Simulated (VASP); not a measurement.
# AlNi2 (P1) in VASP: a series of runs

AlNi2 is run at these levels: r2SCAN; tasks: single point.

All numbers are computed with VASP 6.6.1; they aren't measurements. Logs are shortened: lines on timing, memory, paths and dates and some standing lists are left out, and cuts for length are marked.

### 1 The cell of the first run

The typed cell holds 6 atoms: a = 3.884 Å, b = 3.904 Å, c = 4.801 Å, α = 91.39°, β = 88.77°, γ = 119.73°.

### 2 Single point, r2SCAN

Contents of POSCAR:

```
AlNi2
1.0
    3.8833997290      0.0035951518      0.0418942255
   -1.9385863717      3.3884637583     -0.0471705976
    0.0517010489     -0.0373684394      4.8005580549
Al Ni
2 4
Direct
    0.2941537104      0.6632884256      0.2007235568
    0.6449110229      0.3381219655      0.7998074840
    0.3446027989      0.6667203775      0.6613333698
    0.6806524236      0.3508336496      0.3190820269
    0.0036351624      0.0115259456      0.5067817283
   -0.0113019179     -0.0137502413      0.0178130097
```

Contents of INCAR.step1:

```
SYSTEM = AlNi2
ALGO = Normal ; EDIFF = 1E-4
ENCUT = 520 ; GGA = PE
ISMEAR = 0 ; LASPH = .True.
LCHARG = .False. ; LREAL = .False.
LWAVE = .True. ; NBANDS = 32
NELM = 80 ; PREC = Accurate
SIGMA = 0.1
```

Contents of INCAR.step2:

```
SYSTEM = AlNi2
ALGO = Normal ; EDIFF = 1E-6
ENCUT = 520 ; ISIF = 2
ISMEAR = 0 ; ISTART = 1
LASPH = .True. ; LCHARG = .False.
LMIXTAU = .True. ; LREAL = .False.
LWAVE = .False. ; METAGGA = R2SCAN
NBANDS = 32 ; NELM = 80
PREC = Accurate ; SIGMA = 0.1
```

Contents of KPOINTS:

```
k-points
0
Gamma
  1 1 1
  0 0 0
```

Potentials or basis: VASP PAW PBE potentials, release 64 (Al, Ni).

The run is started by

```bash
$ cat potpaw_PBE.64/Al/POTCAR potpaw_PBE.64/Ni/POTCAR > POTCAR
$ cp INCAR.step1 INCAR
$ mpirun -np 1 vasp_gam > vasp.out
$ cp INCAR.step2 INCAR
$ mpirun -np 1 vasp_gam > vasp.out
```

OUTCAR:

```text
SYSTEM = AlNi2
   EDIFF = 1E-6
   ENCUT = 520
   ISIF = 2
   ISMEAR = 0
   ISTART = 1
   LASPH = .True.
   LREAL = .False.
   METAGGA = R2SCAN
   NELM = 80
   PREC = Accurate

 ion  position               nearest neighbor table
   1  0.294  0.663  0.201-   4 2.14   3 2.22   6 2.31   4 2.40   4 2.44   6 2.45   6 2.49   5 2.58
                             3 2.59   5 2.68   5 2.82   2 2.93   2 2.94   2 3.01
   2  0.645  0.338  0.800-   3 2.24   4 2.31   3 2.36   6 2.42   6 2.44   3 2.44   4 2.50   6 2.59
                             5 2.59   5 2.67   5 2.70   1 2.93   1 2.94   1 3.01
   3  0.345  0.667  0.661-   1 2.22   2 2.24   5 2.33   5 2.34   2 2.36   5 2.44   2 2.44   1 2.59
                             4 2.71   6 2.78   4 2.79   6 2.81   4 2.86   6 2.89
   4  0.681  0.351  0.319-   1 2.14   2 2.31   1 2.40   5 2.40   5 2.43   1 2.44   5 2.45   2 2.50
                             6 2.61   6 2.66   3 2.71   6 2.76   3 2.79   3 2.86
   5  0.004  0.012  0.507-   3 2.33   3 2.34   6 2.35   4 2.40   4 2.43   3 2.44   4 2.45   6 2.46
                             1 2.58   2 2.59   2 2.67   1 2.68   2 2.70   1 2.82
   6  0.989  0.986  0.018-   1 2.31   5 2.35   2 2.42   2 2.44   1 2.45   5 2.46   1 2.49   2 2.59
                             4 2.61   4 2.66   4 2.76   3 2.78   3 2.81   3 2.89

  LATTYP: Found a triclinic cell.
 ALAT       =     3.9100371462
 B/A-ratio  =     2.3439621663
 C/A-ratio  =     2.9858073912
 COS(alpha) =     0.0015254261
 COS(beta)  =     0.5028879697
 COS(gamma) =     0.8518179459

  Lattice vectors:

 A1 = (   1.9448133573,   3.3920589101,  -0.0052763721)
 A2 = (   3.9413277635,   6.7467493808,   4.7900053107)
 A3 = (   5.7248109885,   3.4703909407,  -9.5644982564)

Analysis of symmetry for initial positions (statically):
=====================================================================
 Subroutine PRICEL returns:
 Original cell was already a primitive cell.

 Routine SETGRP: Setting up the symmetry group for a
 triclinic supercell.

 Subroutine GETGRP returns: Found  1 space group operations
 (whereof  1 operations were pure point group operations)
 out of a pool of  2 trial point group operations.

The static configuration has the point symmetry C_1 .

Analysis of symmetry for dynamics (positions and initial velocities):
=====================================================================
 Subroutine PRICEL returns:
 Original cell was already a primitive cell.

 Routine SETGRP: Setting up the symmetry group for a
 triclinic supercell.

 Subroutine GETGRP returns: Found  1 space group operations
 (whereof  1 operations were pure point group operations)
[... 90 lines left out ...]
   IBRION =     -1    ionic relax: 0-MD 1-quasi-New 2-CG
   NFREE  =      0    steps in history (QN), initial steepest desc. (CG)
   ISIF   =      2    stress and relaxation
   ISYM   =      2    0-nonsym 1-usesym 2-fastsym
   POTIM  = 0.5000    time-step for ionic-motion
   TEBEG  =    0.0;   TEEND  =   0.0 temperature during run
   PSTRESS=    0.0 pullay stress
   NELECT =      46.0000    total number of electrons
   NUPDOWN=      -1.0000    fix difference up-down
   EMIN   =  10.00;   EMAX   =-10.00  energy-range for DOS
   EFERMI =   0.00;   METHOD = LEGACY
   ISMEAR =     0;   SIGMA  =   0.10  broadening in eV -4-tet -1-fermi 0-gaus
   EFERMI_NEDOS =   21; number of points for ismear=-14 and -15
   IALGO  =     38    algorithm
   IMIX   =      4    mixing-type and parameters
     AMIX     =   0.40;   BMIX     =  1.00
     AMIX_MAG =   1.60;   BMIX_MAG =  1.00
  volume/ion in A,a.u.               =      10.53        71.07
  Fermi-wavevector in a.u.,A,eV,Ry     =   1.472677  2.782956 29.508004  2.168777
  Thomas-Fermi vector in A             =   2.587662
   LORBIT       =      0    0 simple, 1 ext, 2 COOP (PROOUT), +10 PAW based schemes
   METAGGA = R2SCAN    functional components
   LHFCALC =     F    Hartree Fock is set to
   AEXX    =    0.0000 exact exchange contribution
   IVDW    =     0    specifies the selected vdW correction
   LEPSILON=     F    determine dielectric tensor
   LRPA    =     F    only Hartree local field effects (RPA)
 non-spin polarized calculation
 Gauss-broadening in eV      SIGMA  =   0.10
  energy-cutoff  :      520.00
  volume of cell :       63.19
 maximum number of plane-waves:       857
 NGX is ok and might be reduce to    30
   NGX = 15   NGY = 15   NGZ = 17

 number of electron      46.0000014 magnetization

 Free energy of the ion-electron system (eV)
  ---------------------------------------------------
  ext. energy  EPLUGINS =         0.00000000
  ---------------------------------------------------
  free energy    TOTEN  =       -59.81608510 eV

  energy without entropy =      -59.81608510  energy(sigma->0) =      -59.81608510

 E-fermi :  13.6299     XC(G=0): -13.8625

 val. band max:       13.1556394274   @ k =   0.0000   0.0000   0.0000
 cond. band min:      14.1659211722   @ k =   0.0000   0.0000   0.0000
 fundamental gap:      1.0102817448
 Fermi energy:        13.6298546387

 k-point     1 :       0.0000    0.0000    0.0000
  band No.  band energies     occupation
      1      -0.7247      2.00000
      2       5.1446      2.00000
      3       5.3301      2.00000
      4       6.7102      2.00000
      5       6.7944      2.00000
      6       7.4542      2.00000
[... 24 lines left out ...]
     31      18.8789      0.00000
     32      19.4141      0.00000

------------------------ aborting loop because EDIFF is reached ----------------------------------------

  FORCE on cell =-STRESS in cart. coord.  units (eV):
  Direction    XX          YY          ZZ          XY          YZ          ZX
  --------------------------------------------------------------------------------------
  -------------------------------------------------------------------------------------
  Total       -2.4501641     -2.4634020     27.7799107      0.3641599      0.0645680     -0.9032332
  in kB      -62.1220528    -62.4576916    704.3385834      9.2329970      1.6370730    -22.9007940
  external PRESSURE =     193.2529463 kB  Pullay stress =       0.0000000 kB

 VOLUME and BASIS-vectors are now :
 -----------------------------------------------------------------------------
  energy-cutoff  :      520.00
  volume of cell :       63.19
      direct lattice vectors                 reciprocal lattice vectors
     3.883399729  0.003595152  0.041894225     0.257387564  0.147232304 -0.001625929
    -1.938586372  3.388463758 -0.047170598    -0.000297891  0.294980571  0.002299392
     0.051701049 -0.037368439  4.800558055    -0.002249135  0.001613610  0.208345898

 POSITION                                       TOTAL-FORCE (eV/Angst)
 -----------------------------------------------------------------------------------
     -0.13315      2.24109      0.94462         2.337307      0.637494     -1.333560
      1.89032      1.11815      3.85059         1.157015     -0.275382      0.899548
      0.07993      2.23568      3.15776        -1.466516      0.418275     -0.714102
      1.97962      1.17931      1.54374        -1.795732     -1.048746      1.232021
      0.01797      0.02013      2.43244         0.426347      1.185914      0.728301
      1.92850      3.34476      0.08041        -0.658421     -0.917555     -0.812208
 -----------------------------------------------------------------------------------
    total drift:                               -0.001332     -0.000259      0.010441

  FREE ENERGIE OF THE ION-ELECTRON SYSTEM (eV)
  ---------------------------------------------------
  free  energy   TOTEN  =       -59.8160850967 eV

  energy  without entropy=      -59.8160850967  energy(sigma->0) =      -59.81608510
```

OUTCAR.step1:

```text
SYSTEM = AlNi2
   EDIFF = 1E-4
   ENCUT = 520
   GGA = PE
   ISMEAR = 0
[... 257 lines left out ...]
      0.07993      2.23568      3.15776        -1.435031      0.422334     -0.647304
      1.97962      1.17931      1.54374        -1.775065     -1.041423      1.132129
      0.01797      0.02013      2.43244         0.422780      1.232021      0.768418
      1.92850      3.34476      0.08041        -0.669710     -0.967131     -0.810738
 -----------------------------------------------------------------------------------
    total drift:                                0.000689      0.000384     -0.001444

  FREE ENERGIE OF THE ION-ELECTRON SYSTEM (eV)
  ---------------------------------------------------
  free  energy   TOTEN  =       -27.6389893255 eV

  energy  without entropy=      -27.6389893229  energy(sigma->0) =      -27.63898932
```

OSZICAR.step1:

```text
N       E                     dE             d eps       ncg     rms          rms(c)
DAV:   1     0.312335095733E+03    0.31234E+03   -0.21818E+04    80   0.213E+03
DAV:   2    -0.650702674119E+01   -0.31884E+03   -0.29911E+03    64   0.361E+02
DAV:   3    -0.300073580058E+02   -0.23500E+02   -0.23004E+02    80   0.123E+02
DAV:   4    -0.305985287630E+02   -0.59117E+00   -0.58979E+00    72   0.186E+01
DAV:   5    -0.306176281119E+02   -0.19099E-01   -0.19096E-01    80   0.298E+00    0.232E+01
DAV:   6    -0.314282991153E+02   -0.81067E+00   -0.36751E+01    72   0.119E+02    0.189E+01
DAV:   7    -0.279753053658E+02    0.34530E+01   -0.18579E+01    80   0.972E+01    0.683E+00
DAV:   8    -0.277748664539E+02    0.20044E+00   -0.42351E+00    88   0.492E+01    0.548E+00
DAV:   9    -0.277147589916E+02    0.60107E-01   -0.12436E+00    80   0.267E+01    0.338E+00
DAV:  10    -0.276674127390E+02    0.47346E-01   -0.36946E-01    72   0.165E+01    0.204E+00
DAV:  11    -0.276388768169E+02    0.28536E-01   -0.18120E-01    72   0.102E+01    0.436E-01
DAV:  12    -0.276399077406E+02   -0.10309E-02   -0.24496E-02    80   0.258E+00    0.352E-01
DAV:  13    -0.276390544723E+02    0.85327E-03   -0.59546E-03    72   0.196E+00    0.143E-01
DAV:  14    -0.276389985566E+02    0.55916E-04   -0.16654E-03    80   0.684E-01    0.758E-02
DAV:  15    -0.276389893255E+02    0.92311E-05   -0.23260E-04    48   0.285E-01
   1 F= -.27638989E+02 E0= -.27638989E+02  d E =-.259200E-08
```

It took 88 s on 1 thread of Intel Xeon Platinum 8259CL at 2.50GHz (Skylake/Cascade Lake), shared host; peak memory 0.17 GiB.

Results:

* Free energy: -59.8161 eV
* Pressure: 19.3 GPa
* Largest force: 2.765 eV/Å
* Band gap on the k mesh: 1.01 eV

Forces on the atoms (eV/Å):
```
Al   2.337  0.637 -1.334
Al   1.157 -0.275  0.900
Ni  -1.467  0.418 -0.714
Ni  -1.796 -1.049  1.232
Ni   0.426  1.186  0.728
Ni  -0.658 -0.918 -0.812
```

Caveat: the k points lie up to 1.86 Å⁻¹ apart; the PAW data sets were made with another functional, which shifts forces and pressure a little. A k mesh can miss the band edges.

### 3 Single point, r2SCAN

POSCAR is that of step 2.

Contents of INCAR.step1:

```
SYSTEM = AlNi2
PREC = Accurate
ENCUT = 520
ISMEAR = 0
SIGMA = 0.1
LREAL = .FALSE.
LASPH = .TRUE.
NELM = 60
NBANDS = 32
GGA = PE
ALGO = Normal
EDIFF = 1E-4
LWAVE = .TRUE.
LCHARG = .FALSE.
```

Contents of INCAR.step2:

```
SYSTEM = AlNi2
PREC = Accurate
ENCUT = 520
EDIFF = 1E-6
ISMEAR = 0
SIGMA = 0.1
LREAL = .FALSE.
LASPH = .TRUE.
NELM = 60
ALGO = Normal
ISIF = 2
LWAVE = .FALSE.
LCHARG = .FALSE.
METAGGA = R2SCAN
LMIXTAU = .TRUE.
NBANDS = 32
ISTART = 1
```

Contents of KPOINTS:

```
Automatic mesh
0
G
  2 2 2
  0 0 0
```

Potentials or basis: VASP PAW PBE potentials, release 64 (Al, Ni).

The run is started by

```bash
$ cat potpaw_PBE.64/Al/POTCAR potpaw_PBE.64/Ni/POTCAR > POTCAR
$ cp INCAR.step1 INCAR
$ mpirun -np 1 vasp_std > vasp.out
$ cp INCAR.step2 INCAR
$ mpirun -np 1 vasp_std > vasp.out
```

OUTCAR:

```text
SYSTEM = AlNi2
   PREC = Accurate
   ENCUT = 520
   EDIFF = 1E-6
   ISMEAR = 0
   LREAL = .FALSE.
   LASPH = .TRUE.
   NELM = 60
   ISIF = 2
   METAGGA = R2SCAN
   ISTART = 1

 ion  position               nearest neighbor table
   1  0.294  0.663  0.201-   4 2.14   3 2.22   6 2.31   4 2.40   4 2.44   6 2.45   6 2.49   5 2.58
                             3 2.59   5 2.68   5 2.82   2 2.93   2 2.94   2 3.01
   2  0.645  0.338  0.800-   3 2.24   4 2.31   3 2.36   6 2.42   6 2.44   3 2.44   4 2.50   6 2.59
                             5 2.59   5 2.67   5 2.70   1 2.93   1 2.94   1 3.01
   3  0.345  0.667  0.661-   1 2.22   2 2.24   5 2.33   5 2.34   2 2.36   5 2.44   2 2.44   1 2.59
                             4 2.71   6 2.78   4 2.79   6 2.81   4 2.86   6 2.89
   4  0.681  0.351  0.319-   1 2.14   2 2.31   1 2.40   5 2.40   5 2.43   1 2.44   5 2.45   2 2.50
                             6 2.61   6 2.66   3 2.71   6 2.76   3 2.79   3 2.86
   5  0.004  0.012  0.507-   3 2.33   3 2.34   6 2.35   4 2.40   4 2.43   3 2.44   4 2.45   6 2.46
                             1 2.58   2 2.59   2 2.67   1 2.68   2 2.70   1 2.82
   6  0.989  0.986  0.018-   1 2.31   5 2.35   2 2.42   2 2.44   1 2.45   5 2.46   1 2.49   2 2.59
                             4 2.61   4 2.66   4 2.76   3 2.78   3 2.81   3 2.89

  LATTYP: Found a triclinic cell.
 ALAT       =     3.9100371462
 B/A-ratio  =     2.3439621663
 C/A-ratio  =     2.9858073912
[... 186 lines left out ...]
      2       4.9652      2.00000
      3       5.1201      2.00000
      4       6.3173      2.00000
      5       6.3997      2.00000
      6       7.0347      2.00000
[... 269 lines left out ...]
     31      20.1687      0.00000
     32      20.6596      0.00000

------------------------ aborting loop because EDIFF is reached ----------------------------------------

  FORCE on cell =-STRESS in cart. coord.  units (eV):
  Direction    XX          YY          ZZ          XY          YZ          ZX
  --------------------------------------------------------------------------------------
  -------------------------------------------------------------------------------------
  Total        5.9475523      5.6393231      6.1407473      1.1148124     -0.5435692      0.0213139
  in kB      150.7956801    142.9807629    155.6939935     28.2652247    -13.7817853      0.5403976
  external PRESSURE =     149.8234789 kB  Pullay stress =       0.0000000 kB

 VOLUME and BASIS-vectors are now :
 -----------------------------------------------------------------------------
  energy-cutoff  :      520.00
  volume of cell :       63.19
      direct lattice vectors                 reciprocal lattice vectors
     3.883399729  0.003595152  0.041894225     0.257387564  0.147232304 -0.001625929
    -1.938586372  3.388463758 -0.047170598    -0.000297891  0.294980571  0.002299392
     0.051701049 -0.037368439  4.800558055    -0.002249135  0.001613610  0.208345898

 POSITION                                       TOTAL-FORCE (eV/Angst)
 -----------------------------------------------------------------------------------
     -0.13315      2.24109      0.94462         2.164614      0.628525     -1.400172
      1.89032      1.11815      3.85059         1.086867     -0.408390      0.914742
      0.07993      2.23568      3.15776        -1.022816      0.437287      1.523436
      1.97962      1.17931      1.54374        -1.585174     -1.011399     -0.312193
      0.01797      0.02013      2.43244         0.063566     -0.193537      0.319257
      1.92850      3.34476      0.08041        -0.707056      0.547513     -1.045070
 -----------------------------------------------------------------------------------
    total drift:                               -0.002483     -0.000002      0.004015

  FREE ENERGIE OF THE ION-ELECTRON SYSTEM (eV)
  ---------------------------------------------------
  free  energy   TOTEN  =       -64.1549593251 eV

  energy  without entropy=      -64.1122555157  energy(sigma->0) =      -64.13360742
```

OUTCAR.step1:

```text
SYSTEM = AlNi2
   PREC = Accurate
   ENCUT = 520
   ISMEAR = 0
   LREAL = .FALSE.
   LASPH = .TRUE.
[... 509 lines left out ...]
      1.97962      1.17931      1.54374        -1.581557     -1.025932     -0.349836
      0.01797      0.02013      2.43244         0.069112     -0.180611      0.335946
      1.92850      3.34476      0.08041        -0.713043      0.531729     -1.058772
 -----------------------------------------------------------------------------------
    total drift:                                0.000927     -0.000338      0.001174

  FREE ENERGIE OF THE ION-ELECTRON SYSTEM (eV)
  ---------------------------------------------------
  free  energy   TOTEN  =       -32.0185025394 eV

  energy  without entropy=      -31.9733913145  energy(sigma->0) =      -31.99594693
```

It took 2.6 min on 1 thread of Intel Xeon Platinum 8259CL at 2.50GHz (Skylake/Cascade Lake), shared host; peak memory 0.18 GiB.

Results:

```yaml
Free_energy: -64.1550 eV
Pressure: 15.0 GPa
Largest_force: 2.654 eV/Å
Band_gap_on_the_k_mesh: zero (band 23 reaches 14.97 eV, above the bottom of band 24 at 10.43 eV)
```

Forces on the atoms (eV/Å):
```
Al   2.165  0.629 -1.400
Al   1.087 -0.408  0.915
Ni  -1.023  0.437  1.523
Ni  -1.585 -1.011 -0.312
Ni   0.064 -0.194  0.319
Ni  -0.707  0.548 -1.045
```

Stress tensor (GPa, compression positive):
```
15.08  2.83  0.05
 2.83 14.30 -1.38
 0.05 -1.38 15.57
```

Levels at points of the mesh, in eV from the Fermi level:
| k point | band 21 | band 22 | band 23 | band 24 | band 25 | band 26 |
| --- | --- | --- | --- | --- | --- | --- |
| (0.00, 0.00, 0.00) | -0.39 | -0.33 | 1.04 | 3.57 | 3.80 | 4.48 |
| (0.50, 0.00, 0.00) | -0.51 | -0.38 | -0.25 | -0.04 | 1.48 | 2.22 |
| (0.00, 0.50, 0.00) | -0.53 | -0.32 | -0.24 | -0.03 | 1.30 | 2.29 |
| (0.50, 0.50, 0.00) | -0.53 | -0.46 | -0.36 | -0.04 | 1.73 | 2.49 |
| (0.00, 0.00, 0.50) | -0.50 | -0.48 | 4.50 | 4.52 | 4.67 | 5.03 |
| (0.50, 0.00, 0.50) | -0.47 | -0.40 | -0.09 | 0.05 | 1.84 | 2.38 |
| (0.00, 0.50, 0.50) | -0.49 | -0.35 | -0.06 | 0.06 | 1.94 | 2.42 |
| (0.50, 0.50, 0.50) | -0.54 | -0.49 | -0.06 | 0.15 | 1.84 | 2.34 |

Caveat: the k points lie up to 0.93 Å⁻¹ apart; the PAW data sets were made with another functional, which shifts forces and pressure a little. Spin polarisation is off, so any magnetic state and its effect on volume and gap are missing.

(Part 1 of 2 ends here.)
